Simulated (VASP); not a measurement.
Crystal: Au.

```
CELL_PARAMETERS angstrom
2.91696 0.00000 0.00000
-1.45848 2.52616 0.00000
0.00000 0.00000 4.89003
ATOMIC_POSITIONS crystal
Au 0.33333 0.66667 0.75000
Au 0.66667 0.33333 0.25000
```

This isn't the form of Au at room conditions, which is fcc.

```yaml
Program: VASP 6.6.1
Task: relaxation of cell and atoms
Functional: PBEsol
Potentials_or_basis: VASP PAW PBE potentials, release 64 (Au)
Cutoff: 600 eV
k_mesh: 18 × 18 × 10
Occupations: gaussian, width 0.1 eV
Spin: no spin polarisation
```

At the start: pressure -8.2 GPa; volume 18.02 Å³/atom.

Question: How do energy, volume and symmetry change on relaxing?

Answer: Over 13 steps the energy falls by 27.6 meV/atom and the volume is 17.01 Å³/atom (-5.6 %); space group P6_3/mmc (No. 194, to 0.1 Å) before and after.

Step by step:
| step | energy change (eV) | largest force (eV/Å) | pressure (GPa) | volume (Å³) |
| --- | --- | --- | --- | --- |
| 1 | 0.0000 | 0.0000 | -8.23 | 36.03 |
| 2 | 0.0737 | 0.0000 | 17.32 | 31.42 |
| 3 | -0.0551 | 0.0000 | -0.39 | 34.07 |
| 4 | -0.0551 | 0.0000 | 0.14 | 34.00 |
| 5 | -0.0551 | 0.0000 | -0.24 | 34.07 |
| 6 | -0.0552 | 0.0000 | -0.14 | 34.05 |
| 7 | -0.0552 | 0.0000 | -0.10 | 34.05 |
| 8 | -0.0552 | 0.0000 | -0.06 | 34.04 |
| 9 | -0.0552 | 0.0000 | -0.07 | 34.04 |
| 10 | -0.0552 | 0.0000 | -0.08 | 34.04 |
| 11 | -0.0552 | 0.0000 | -0.08 | 34.04 |
| 12 | -0.0552 | 0.0000 | 0.08 | 34.01 |
| 13 | -0.0552 | 0.0000 | 0.03 | 34.03 |

Final structure:
```yaml
crystal:
  lattice:
    - [2.86519, 0.00000, 0.00000]
    - [-1.43259, 2.48132, 0.00000]
    - [0.00000, 0.00000, 4.78644]
  atoms:
    - { symbol: Au, position: [0.33333, 0.66667, 0.75000] }
    - { symbol: Au, position: [0.66667, 0.33333, 0.25000] }
```

Caveat: the PAW data sets were made with another functional, which shifts forces and pressure a little.

Timing: the PBEsol cell relaxation behind this (2 atoms in its input) took 8.3 min of wall time on one MPI rank of AMD EPYC 7R13 (Zen 3). The command was `mpirun -np 1 vasp_std > vasp.out`. The host was shared with other jobs.
